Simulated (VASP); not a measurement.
# SiC (F-43m) in VASP: single point with PBE+D3(BJ)

Aim: the single point of SiC with PBE+D3(BJ).

All numbers are computed with VASP 6.6.1; they aren't measurements. Logs are shortened: lines on timing, memory, paths and dates and some standing lists are left out, and cuts for length are marked.

## 1. The cell of the first run

The structure is cubic, space group F-43m (No. 216). Conventional cell: a = 4.358 Å, b = 4.358 Å, c = 4.358 Å, α = 90.00°, β = 90.00°, γ = 90.00°. Within 2.5 Å of Si (site symmetry -43m) lie 4 C at 1.89 Å. Within 2.5 Å of C (site symmetry -43m) lie 4 Si at 1.89 Å.

## 2. Single point, PBE+D3(BJ)

File INCAR:

```
SYSTEM = SiC
PREC = Accurate
ENCUT = 600
EDIFF = 1E-6
ISMEAR = -1
SIGMA = 0.02
LREAL = .False.
LASPH = .True.
NELM = 120
ALGO = Normal
ISIF = 2
LWAVE = .False.
LCHARG = .False.
GGA = PE
IVDW = 12
NBANDS = 46
GGA_COMPAT = .False.
```

File KPOINTS:

```
Automatic mesh
0
Gamma
  2 2 2
  0 0 0
```

File POSCAR:

```
SiC
1.0
    0.0000000000      4.3580000000      4.3580000000
    4.3580000000      0.0000000000      4.3580000000
    4.3580000000      4.3580000000      0.0000000000
Si C
8 8
Direct
    0.0000000000      0.0000000000      0.0000000000
    0.0000000000      0.0000000000      0.5000000000
    0.0000000000      0.5000000000      0.0000000000
    0.0000000000      0.5000000000      0.5000000000
    0.5000000000      0.0000000000      0.0000000000
    0.5000000000      0.0000000000      0.5000000000
    0.5000000000      0.5000000000      0.0000000000
    0.5000000000      0.5000000000      0.5000000000
    0.1250000000      0.1250000000      0.1250000000
    0.1250000000      0.1250000000      0.6250000000
    0.1250000000      0.6250000000      0.1250000000
    0.1250000000      0.6250000000      0.6250000000
    0.6250000000      0.1250000000      0.1250000000
    0.6250000000      0.1250000000      0.6250000000
    0.6250000000      0.6250000000      0.1250000000
    0.6250000000      0.6250000000      0.6250000000
```

Potentials or basis: VASP PAW PBE potentials, release 64 (Si, C).

Command:

```bash
cat potpaw_PBE.64/Si/POTCAR potpaw_PBE.64/C/POTCAR > POTCAR
mpirun -np 1 vasp_std > vasp.out
```

OUTCAR:

```text
SYSTEM = SiC
   PREC = Accurate
   ENCUT = 600
   EDIFF = 1E-6
   ISMEAR = -1
   LREAL = .False.
   LASPH = .True.
   NELM = 120
   ISIF = 2
   GGA = PE
   IVDW = 12
 IVDW          = 12

 ion  position               nearest neighbor table
   1  0.000  0.000  0.000-  10 1.89  11 1.89  13 1.89   9 1.89   3 3.08   5 3.08   2 3.08   2 3.08
                             4 3.08   6 3.08   3 3.08   4 3.08   7 3.08   5 3.08   6 3.08   7 3.08
   2  0.000  0.000  0.500-   9 1.89  12 1.89  14 1.89  10 1.89   4 3.08   6 3.08   1 3.08   1 3.08
                             3 3.08   5 3.08   3 3.08   4 3.08   8 3.08   5 3.08   6 3.08   8 3.08
   3  0.000  0.500  0.000-   9 1.89  12 1.89  15 1.89  11 1.89   4 3.08   7 3.08   1 3.08   2 3.08
                             4 3.08   8 3.08   1 3.08   2 3.08   5 3.08   5 3.08   7 3.08   8 3.08
   4  0.000  0.500  0.500-  10 1.89  11 1.89  16 1.89  12 1.89   3 3.08   8 3.08   2 3.08   1 3.08
                             3 3.08   7 3.08   1 3.08   2 3.08   6 3.08   6 3.08   7 3.08   8 3.08
   5  0.500  0.000  0.000-   9 1.89  14 1.89  15 1.89  13 1.89   6 3.08   7 3.08   1 3.08   2 3.08
                             6 3.08   8 3.08   3 3.08   7 3.08   8 3.08   1 3.08   2 3.08   3 3.08
   6  0.500  0.000  0.500-  10 1.89  13 1.89  16 1.89  14 1.89   5 3.08   8 3.08   2 3.08   1 3.08
                             5 3.08   7 3.08   4 3.08   7 3.08   8 3.08   1 3.08   2 3.08   4 3.08
   7  0.500  0.500  0.000-  11 1.89  13 1.89  16 1.89  15 1.89   5 3.08   8 3.08   3 3.08   4 3.08
                             6 3.08   8 3.08   1 3.08   5 3.08   6 3.08   1 3.08   3 3.08   4 3.08
   8  0.500  0.500  0.500-  12 1.89  14 1.89  15 1.89  16 1.89   6 3.08   7 3.08   4 3.08   3 3.08
                             5 3.08   7 3.08   2 3.08   5 3.08   6 3.08   2 3.08   3 3.08   4 3.08
   9  0.125  0.125  0.125-   2 1.89   3 1.89   5 1.89   1 1.89
[... 13 lines left out ...]
 A1 = (   0.0000000000,   4.3580000000,   4.3580000000)
 A2 = (   4.3580000000,   0.0000000000,   4.3580000000)
 A3 = (   4.3580000000,   4.3580000000,   0.0000000000)

Analysis of symmetry for initial positions (statically):
=====================================================================
 Subroutine PRICEL returns following result:

  LATTYP: Found a face centered cubic cell.
 ALAT       =     4.3580000000

  Lattice vectors:

 A1 = (   0.0000000000,   2.1790000000,   2.1790000000)
 A2 = (   2.1790000000,   0.0000000000,   2.1790000000)
 A3 = (   2.1790000000,   2.1790000000,   0.0000000000)

   8 primitive cells build up your supercell.

 Routine SETGRP: Setting up the symmetry group for a
 face centered cubic supercell.

 Subroutine GETGRP returns: Found 24 space group operations
 (whereof 24 operations were pure point group operations)
 out of a pool of 48 trial point group operations.

The static configuration has the point symmetry T_d .

[... 111 lines left out ...]
   NELECT =      64.0000    total number of electrons
   NUPDOWN=      -1.0000    fix difference up-down
   EMIN   =  10.00;   EMAX   =-10.00  energy-range for DOS
   EFERMI =   0.00;   METHOD = LEGACY
   ISMEAR =    -1;   SIGMA  =   0.02  broadening in eV -4-tet -1-fermi 0-gaus
   EFERMI_NEDOS =   21; number of points for ismear=-14 and -15
   IALGO  =     38    algorithm
   IMIX   =      4    mixing-type and parameters
     AMIX     =   0.40;   BMIX     =  1.00
     AMIX_MAG =   1.60;   BMIX_MAG =  1.00
  volume/ion in A,a.u.               =      10.35        69.82
  Fermi-wavevector in a.u.,A,eV,Ry     =   1.192626  2.253736 19.352338  1.422357
  Thomas-Fermi vector in A             =   2.328660
   LORBIT       =      0    0 simple, 1 ext, 2 COOP (PROOUT), +10 PAW based schemes
   GGA     = PE    functional components
   LHFCALC =     F    Hartree Fock is set to
   AEXX    =    0.0000 exact exchange contribution
   IVDW    =    12    specifies the selected vdW correction
   LEPSILON=     F    determine dielectric tensor
   LRPA    =     F    only Hartree local field effects (RPA)
 non-spin polarized calculation
  energy-cutoff  :      600.00
  volume of cell :      165.54
 maximum number of plane-waves:      5577
 NGX is ok and might be reduce to    50

 number of electron      64.0000005 magnetization

 Free energy of the ion-electron system (eV)
  ---------------------------------------------------
  ext. energy  EPLUGINS =         0.00000000
  ---------------------------------------------------
  free energy    TOTEN  =      -119.46696254 eV

  energy without entropy =     -119.46696254  energy(sigma->0) =     -119.46696254

 E-fermi :   8.6331     XC(G=0): -11.3405

 val. band max:        8.1645215233   @ k =   0.0000   0.0000   0.0000
 cond. band min:       9.4748207325   @ k =   0.0000   0.0000   0.0000
 fundamental gap:      1.3102992092
 Fermi energy:         8.6330853468

 k-point     1 :       0.0000    0.0000    0.0000
  band No.  band energies     occupation
      1      -7.2649      2.00000
      2      -3.6870      2.00000
      3      -3.6870      2.00000
      4      -3.6870      2.00000
      5      -3.6870      2.00000
      6      -2.2287      2.00000
[... 130 lines left out ...]
     43      16.9059      0.00000
     44      16.9059      0.00000
 [bands above 44 left out]

------------------------ aborting loop because EDIFF is reached ----------------------------------------

 Edisp (eV)   -4.81781

 E8    (eV) :    -1.8106

  FORCE on cell =-STRESS in cart. coord.  units (eV):
  Direction    XX          YY          ZZ          XY          YZ          ZX
  --------------------------------------------------------------------------------------
  -------------------------------------------------------------------------------------
  Total      -1.23678    -1.23678    -1.23678    -0.00000     0.00000    -0.00000
  in kB     -11.97050   -11.97050   -11.97050    -0.00000     0.00000    -0.00000
  external pressure =      -11.97 kB  Pullay stress =        0.00 kB

 VOLUME and BASIS-vectors are now :
 -----------------------------------------------------------------------------
  energy-cutoff  :      600.00
  volume of cell :      165.54
      direct lattice vectors                 reciprocal lattice vectors
     0.000000000  4.358000000  4.358000000    -0.114731528  0.114731528  0.114731528
     4.358000000  0.000000000  4.358000000     0.114731528 -0.114731528  0.114731528
     4.358000000  4.358000000  0.000000000     0.114731528  0.114731528 -0.114731528

 POSITION                                       TOTAL-FORCE (eV/Angst)
 -----------------------------------------------------------------------------------
      0.00000      0.00000      0.00000         0.000000     -0.000000     -0.000000
      2.17900      2.17900      0.00000         0.000000     -0.000000     -0.000000
      2.17900      0.00000      2.17900         0.000000     -0.000000     -0.000000
      4.35800      2.17900      2.17900         0.000000     -0.000000     -0.000000
      0.00000      2.17900      2.17900         0.000000     -0.000000      0.000000
      2.17900      4.35800      2.17900        -0.000000     -0.000000     -0.000000
[... 8 lines left out ...]
      3.26850      3.26850      5.44750        -0.000000      0.000000      0.000000
      5.44750      5.44750      5.44750         0.000000      0.000000      0.000000
 -----------------------------------------------------------------------------------
    total drift:                                0.000000      0.000000      0.000000

  FREE ENERGIE OF THE ION-ELECTRON SYSTEM (eV)
  ---------------------------------------------------
  free  energy   TOTEN  =      -124.2847728921 eV

  energy  without entropy=     -124.2847728920  energy(sigma->0) =     -124.28477289
```

OSZICAR:

```text
N       E                     dE             d eps       ncg     rms          rms(c)
DAV:   1     0.189461143994E+03    0.18946E+03   -0.31687E+04   276   0.140E+03
DAV:   2    -0.117001376435E+03   -0.30646E+03   -0.28996E+03   348   0.233E+02
DAV:   3    -0.134569565780E+03   -0.17568E+02   -0.17423E+02   352   0.529E+01
DAV:   4    -0.134869221975E+03   -0.29966E+00   -0.29919E+00   330   0.765E+00
DAV:   5    -0.134876410939E+03   -0.71890E-02   -0.71807E-02   338   0.114E+00    0.251E+01
DAV:   6    -0.119908528335E+03    0.14968E+02   -0.45379E+01   302   0.221E+01    0.112E+01
DAV:   7    -0.119532254451E+03    0.37627E+00   -0.47254E+00   354   0.743E+00    0.495E+00
DAV:   8    -0.119469874060E+03    0.62380E-01   -0.28007E-01   308   0.200E+00    0.120E+00
DAV:   9    -0.119465709403E+03    0.41647E-02   -0.38485E-02   314   0.768E-01    0.224E-01
DAV:  10    -0.119466876023E+03   -0.11666E-02   -0.43680E-03   322   0.241E-01    0.113E-01
DAV:  11    -0.119466954892E+03   -0.78869E-04   -0.61747E-04   312   0.102E-01    0.281E-02
DAV:  12    -0.119466960484E+03   -0.55922E-05   -0.25416E-05   322   0.207E-02    0.759E-03
DAV:  13    -0.119466962012E+03   -0.15278E-05   -0.91258E-07   248   0.406E-03    0.213E-03
DAV:  14    -0.119466963033E+03   -0.10214E-05   -0.36330E-07   192   0.232E-03    0.405E-03
DAV:  15    -0.119466962537E+03    0.49659E-06   -0.14322E-07   192   0.147E-03
   1 F= -.12428477E+03 E0= -.12428477E+03  d E =-.245043E-10
```

Run time: 43 s. Hardware: 1 thread of AMD EPYC 7R13 (Zen 3), shared host; peak memory 0.31 GiB.

Results:

```
Free energy                : -124.2848 eV
Pressure                   : -1.2 GPa
Band gap on the k mesh     : 1.31 eV
Dispersion energy per atom : -0.301 eV
```

Caveat: the k points lie up to 0.62 Å⁻¹ apart; three body term missing.
